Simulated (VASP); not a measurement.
Here is a VASP 6.6.1 calculation.

Contents of INCAR:

```
  ALGO = Normal
  EDIFF = 1E-6
  ENCUT = 520
  GGA = PE
  ISIF = 2
  ISMEAR = 0
  LASPH = True
  LCHARG = False
  LREAL = False
  LWAVE = False
  NBANDS = 19
  NELM = 100
  PREC = Accurate
  SIGMA = 0.1
```

Contents of KPOINTS:

```
k-points
0
Gamma
  6 6 4
```

File POSCAR:

```
CaF2
1.0
    3.6018745493     -0.0000000033      0.0000000000
   -1.8009372718      3.1193148626      0.0000000000
    0.0000000000      0.0000000000      4.8949539776
Ca F
1 2
Direct
    0.0000000000      0.0000000000      0.0000000000
    0.3333333333      0.6666666667      0.1963286574
    0.6666666667      0.3333333333      0.8036713426
```

Potentials or basis: VASP PAW PBE potentials, release 64 (Ca_sv, F).

Command:

```console
$ cat potpaw_PBE.64/Ca_sv/POTCAR potpaw_PBE.64/F/POTCAR > POTCAR
$ mpirun -np 1 vasp_std > vasp.out
```

(1) Estimate the band gap on the k mesh.

(2) What does it give for the pressure?

(3) What does it give for the largest force?

Results:

(1) 6.58 eV, indirect (least direct gap 6.60 eV).

(2) 0.5 GPa.

(3) 0.036 eV/Å.

Run time: the PBE single point behind this (3 atoms in its input) took 36 s (wall time) on one MPI rank of Intel Xeon Platinum 8259CL (Skylake/Cascade Lake). The host was shared with other jobs.
